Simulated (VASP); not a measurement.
**TiSeS: single point with PBEsol**

The system is TiSeS, a slab with vacuum.

```
Ti S Se
1.0
     3.48837    0.00000    0.00000
    -1.74418    3.02101    0.00000
     0.00000    0.00000   30.30173
Ti S Se
1 1 1
Direct
  0.00000 0.00000 0.29995
  0.33333 0.66667 0.34369
  0.66667 0.33333 0.24739
```

* Program: VASP 6.6.1
* Task: single point
* Functional: PBEsol
* Potentials or basis: VASP PAW PBE potentials, release 64 (Ti_sv, S, Se)
* Cutoff: 400 eV
* k mesh: 6 × 6 × 1
* Occupations: fermi-dirac, width 0.02 eV
* Spin: no spin polarisation

```
Largest force          : 0.158 eV/Å
Band gap on the k mesh : zero (bands 12 and 13 overlap by 0.24 eV)
```

Forces on the atoms (eV/Å):
```
Ti   0.000  0.000  0.158
S    0.000  0.000 -0.092
Se   0.000  0.000 -0.065
```

Levels at points of the mesh, in eV from the Fermi level:
```tsv
k point	band 10	band 11	band 12	band 13	band 14	band 15
(0.00, 0.00, 0.00)	-1.52	0.22	0.22	0.33	0.33	0.97
(0.50, 0.00, 0.00)	-2.80	-2.01	-1.29	-0.01	1.28	1.62
```

It took 87 s on 1 thread of Intel Xeon 8481C, on a shared host, peak memory 0.34 GiB.

Caveat: the PAW data sets were made with another functional, which shifts forces and pressure a little.
